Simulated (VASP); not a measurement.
# Rh (I4/mmm) in VASP: further runs, part 2 of 2

VASP 6.6.1.

**4. Single point, PBE (strain +0.050 along x and y, +0.025 along z)**

File INCAR:

```
SYSTEM = Rh
PREC     = Accurate       ! precision mode
ENCUT    = 520            ! plane-wave cutoff, eV
EDIFF    = 1E-6           ! SCF threshold, eV
ISMEAR   = 0              ! smearing method
SIGMA    = 0.15           ! smearing width, eV
LREAL    = .FALSE.        ! projectors in reciprocal space
LASPH    = .TRUE.         ! aspherical terms in the spheres
NELM     = 80             ! most SCF steps
ALGO     = Fast           ! electronic algorithm
ISIF     = 2              ! what is computed and relaxed
LWAVE    = .FALSE.        ! write WAVECAR
LCHARG   = .FALSE.        ! write CHGCAR
GGA      = PE             ! functional
NBANDS   = 14             ! bands
```

File KPOINTS:

```
regular mesh
0
G
  22 22 22
  0 0 0
```

File POSCAR:

```
Rh
1.0
    0.0000000000      1.9966275000      1.9490887500
    1.9966275000      0.0000000000      1.9490887500
    1.9966275000      1.9966275000      0.0000000000
Rh
1
Direct
    0.0000000000      0.0000000000      0.0000000000
```

Potentials or basis: VASP PAW PBE potentials, release 64 (Rh_pv).

Started as:

```
$ cat potpaw_PBE.64/Rh_pv/POTCAR > POTCAR
$ mpirun -np 1 vasp_std > vasp.out
```

OUTCAR:

```text
SYSTEM = Rh
   PREC = Accurate
   ENCUT = 520
   EDIFF = 1E-6
   ISMEAR = 0
   LREAL = .FALSE.
   LASPH = .TRUE.
   NELM = 80
   ISIF = 2
   GGA = PE

 ion  position               nearest neighbor table
   1  0.000  0.000  0.000-

  LATTYP: Found a body centered tetragonal cell.
 ALAT       =     2.8236576895
 C/A-ratio  =     1.3805418109

  Lattice vectors:

 A1 = (   0.0000000000,  -1.9966275000,  -1.9490887500)
 A2 = (   0.0000000000,   1.9966275000,  -1.9490887500)
 A3 = (   1.9966275000,   0.0000000000,   1.9490887500)

Analysis of symmetry for initial positions (statically):
=====================================================================
 Subroutine PRICEL returns:
 Original cell was already a primitive cell.

 Routine SETGRP: Setting up the symmetry group for a
 body centered tetragonal supercell.

 Subroutine GETGRP returns: Found 16 space group operations
 (whereof 16 operations were pure point group operations)
 out of a pool of 16 trial point group operations.

The static configuration has the point symmetry D_4h.

Analysis of symmetry for dynamics (positions and initial velocities):
=====================================================================
 Subroutine PRICEL returns:
 Original cell was already a primitive cell.

 Routine SETGRP: Setting up the symmetry group for a
 body centered tetragonal supercell.

 Subroutine GETGRP returns: Found 16 space group operations
 (whereof 16 operations were pure point group operations)
 out of a pool of 16 trial point group operations.

The dynamic configuration has the point symmetry D_4h.

 Subroutine INISYM returns: Found 16 space group operations
 (whereof 16 operations are pure point group operations),
 and found     1 'primitive' translations

----------------------------------------------------------------------------------------

                                     Primitive cell

  volume of cell :      15.5402

  direct lattice vectors                    reciprocal lattice vectors
     0.000000000  1.996627500  1.949088750    -0.250422275  0.250422275  0.256530135
     1.996627500  0.000000000  1.949088750     0.250422275 -0.250422275  0.256530135
     1.996627500  1.996627500  0.000000000     0.250422275  0.250422275 -0.256530135

  length of vectors
     2.790245209  2.790245209  2.823657690     0.437298915  0.437298915  0.437298915

  position of ions in fractional coordinates (direct lattice)
     0.000000000  0.000000000  0.000000000

  ion indices of the primitive-cell ions
   primitive index   ion index
                 1           1

----------------------------------------------------------------------------------------

 KPOINTS: regular mesh

Automatic generation of k-mesh.
 Grid dimensions read from file:
 generate k-points for:   22   22   22

 Generating k-lattice:

  Cartesian coordinates                     Fractional coordinates (reciprocal lattice)
    -0.011382831  0.011382831  0.011660461     0.045454545  0.000000000  0.000000000
     0.011382831 -0.011382831  0.011660461     0.000000000  0.045454545  0.000000000
     0.011382831  0.011382831 -0.011660461    -0.000000000 -0.000000000  0.045454545

  Length of vectors
     0.019877223  0.019877223  0.019877223

  Shift w.r.t. Gamma in fractional coordinates (k-lattice)
     0.000000000  0.000000000  0.000000000

 Subroutine IBZKPT returns following result:
 ===========================================

 Found    834 irreducible k-points:

 Following reciprocal coordinates:
            Coordinates               Weight
  0.000000  0.000000  0.000000      1.000000
  0.045455  0.000000  0.000000      8.000000
  0.090909  0.000000  0.000000      8.000000
  0.136364  0.000000  0.000000      8.000000
  0.181818  0.000000  0.000000      8.000000
  0.227273  0.000000  0.000000      8.000000
[... 16 lines left out ...]
  0.500000  0.045455  0.000000      8.000000
 -0.454545  0.045455  0.000000      8.000000
 [... further k-points ...]
   k-points           NKPTS =    834   k-points in BZ     NKDIM =    834   number of bands    NBANDS=     14
   number of dos      NEDOS =    301   number of ions     NIONS =      1
   total plane-waves  NPLWV =  13824
   dimension x,y,z NGX =    24 NGY =   24 NGZ =   24
   dimension x,y,z NGXF=    48 NGYF=   48 NGZF=   48
   ions per type =               1
   NGX,Y,Z   is equivalent  to a cutoff of  14.30, 14.30, 14.13 a.u.
   NGXF,Y,Z  is equivalent  to a cutoff of  28.60, 28.60, 28.26 a.u.
 SYSTEM =  Rh
   PREC   = accura    normal or accurate (medium, high low for compatibility)
   ISTART =      0    job   : 0-new  1-cont  2-samecut
   ICHARG =      2    charge: 1-file 2-atom 10-const
   ISPIN  =      1    spin polarized calculation?
   LNONCOLLINEAR =      F non collinear calculations
   LSORBIT =      F    spin-orbit coupling
   LASPH  =      T    aspherical Exc in radial PAW
   ENCUT  =  520.0 eV  38.22 Ry    6.18 a.u.   5.19  5.19  5.25*2*pi/ulx,y,z
   NELM   =     80;   NELMIN=  2; NELMDL= -5     # of ELM steps
   EDIFF  = 0.1E-05   stopping-criterion for ELM
   LREAL  =      F    real-space projection
   EDIFFG = 0.1E-04   stopping-criterion for IOM
   NSW    =      0    number of steps for IOM
   IBRION =     -1    ionic relax: 0-MD 1-quasi-New 2-CG
   NFREE  =      0    steps in history (QN), initial steepest desc. (CG)
   ISIF   =      2    stress and relaxation
   ISYM   =      2    0-nonsym 1-usesym 2-fastsym
   POTIM  = 0.5000    time-step for ionic-motion
   TEBEG  =    0.0;   TEEND  =   0.0 temperature during run
   PSTRESS=    0.0 pullay stress
   NELECT =      15.0000    total number of electrons
   NUPDOWN=      -1.0000    fix difference up-down
   EMIN   =  10.00;   EMAX   =-10.00  energy-range for DOS
   EFERMI =   0.00;   METHOD = LEGACY
   ISMEAR =     0;   SIGMA  =   0.15  broadening in eV -4-tet -1-fermi 0-gaus
   EFERMI_NEDOS =   21; number of points for ismear=-14 and -15
   IALGO  =     68    algorithm
   IMIX   =      4    mixing-type and parameters
     AMIX     =   0.40;   BMIX     =  1.00
     AMIX_MAG =   1.60;   BMIX_MAG =  1.00
  volume/ion in A,a.u.               =      15.54       104.87
  Fermi-wavevector in a.u.,A,eV,Ry     =   1.617906  3.057399 35.614890  2.617621
  Thomas-Fermi vector in A             =   2.712255
   LORBIT       =      0    0 simple, 1 ext, 2 COOP (PROOUT), +10 PAW based schemes
   GGA     = PE    functional components
   LHFCALC =     F    Hartree Fock is set to
   AEXX    =    0.0000 exact exchange contribution
   IVDW    =     0    specifies the selected vdW correction
   LEPSILON=     F    determine dielectric tensor
   LRPA    =     F    only Hartree local field effects (RPA)
 non-spin polarized calculation
 RMM-DIIS sequential band-by-band and
 Gauss-broadening in eV      SIGMA  =   0.15
  energy-cutoff  :      520.00
  volume of cell :       15.54
 maximum number of plane-waves:       436
 NGX is ok and might be reduce to    24

 number of electron      15.0000003 magnetization

 Free energy of the ion-electron system (eV)
  ---------------------------------------------------
  ext. energy  EPLUGINS =         0.00000000
  ---------------------------------------------------
  free energy    TOTEN  =        -7.16181489 eV

  energy without entropy =       -7.14314636  energy(sigma->0) =       -7.15248062

 E-fermi :   9.7837     XC(G=0): -13.2551

 val. band max:        9.7831776637   @ k =   0.4091   0.3636   0.0000
 cond. band min:       9.7844815547   @ k =  -0.0455   0.2727   0.2273
 fundamental gap:      0.0013038910
 Fermi energy:         9.7837061702

 k-point     1 :       0.0000    0.0000    0.0000
  band No.  band energies     occupation
      1     -36.3807      2.00000
      2     -36.3807      2.00000
      3     -36.3695      2.00000
      4       2.7128      2.00000
      5       7.1808      2.00000
      6       7.1808      2.00000
      7       7.3953      2.00000
      8       8.8342      2.00000
      9       9.0890      2.00000
     10      25.8091      0.00000
     11      30.3779      0.00000
     12      30.3779      0.00000
     13      30.6887      0.00000
     14      30.9959      0.00000
[... 377 lines left out ...]
      1     -36.8445      2.00000
      2     -36.4568      2.00000
      3     -36.4399      2.00000
      4       4.6895      2.00000
      5       7.1343      2.00000
      6       7.2731      2.00000
      7       9.6235      1.86900
      8      10.2199      0.00004
      9      11.1637      0.00000
     10      17.4655      0.00000
     11      25.3698      0.00000
     12      29.7977      0.00000
     13      29.7983      0.00000
     14      30.6896      0.00000

 [... further k-points ...]

------------------------ aborting loop because EDIFF is reached ----------------------------------------

  FORCE on cell =-STRESS in cart. coord.  units (eV):
  Direction    XX          YY          ZZ          XY          YZ          ZX
  --------------------------------------------------------------------------------------
  -------------------------------------------------------------------------------------
  Total       -2.0511342     -2.0511342     -1.6628713      0.0000000     -0.0000000     -0.0000000
  in kB     -211.4700915   -211.4700915   -171.4405356      0.0000000     -0.0000000     -0.0000000
  external PRESSURE =    -198.1269062 kB  Pullay stress =       0.0000000 kB

 VOLUME and BASIS-vectors are now :
 -----------------------------------------------------------------------------
  energy-cutoff  :      520.00
  volume of cell :       15.54
      direct lattice vectors                 reciprocal lattice vectors
     0.000000000  1.996627500  1.949088750    -0.250422275  0.250422275  0.256530135
     1.996627500  0.000000000  1.949088750     0.250422275 -0.250422275  0.256530135
     1.996627500  1.996627500  0.000000000     0.250422275  0.250422275 -0.256530135

 POSITION                                       TOTAL-FORCE (eV/Angst)
 -----------------------------------------------------------------------------------
      0.00000      0.00000      0.00000        -0.000000      0.000000      0.000000
 -----------------------------------------------------------------------------------
    total drift:                               -0.000000     -0.000000     -0.000000

  FREE ENERGIE OF THE ION-ELECTRON SYSTEM (eV)
  ---------------------------------------------------
  free  energy   TOTEN  =        -7.1618148932 eV

  energy  without entropy=       -7.1431463551  energy(sigma->0) =       -7.15248062
```

It took 55 s on 1 thread of Intel Xeon 6975P-C (Granite Rapids), shared host; peak memory 0.28 GiB.

What came out:

| Quantity | Value |
| --- | --- |
| Free energy | -7.1618 eV |
| Pressure | -19.8 GPa |
| Band gap on the k mesh | zero (an odd number of electrons rules out a gap without spin polarisation) |

Caveat: the cell differs from its parent crystal (strain +0.050 along x and y, +0.025 along z); the cell stands under tension.

**5. The runs side by side**

```tsv
cell	gap on the mesh (eV)	pressure (GPa)
a = 2.723, b = 2.723, c = 2.756 Å, angles 59.6, 59.6, 60.8°, 1 atom	none	-6.6
a = 2.790, b = 2.790, c = 2.756 Å, angles 60.4, 60.4, 59.2°, 1 atom	none	-16.1
a = 2.790, b = 2.790, c = 2.824 Å, angles 59.6, 59.6, 60.8°, 1 atom	none	-19.8
```

Alike in all rows: task single point; level PBE; potentials or basis VASP PAW PBE potentials, release 64 (Rh_pv); no spin polarisation; k mesh 22 × 22 × 22; cutoff (eV) 520; smearing gaussian 0.15 eV.

Caveats: the cell stands under tension (at least some runs); the stress differs along the axes, from -8 to -3 GPa (at least some runs).

Absolute energies hang on the potentials; compare differences alone.
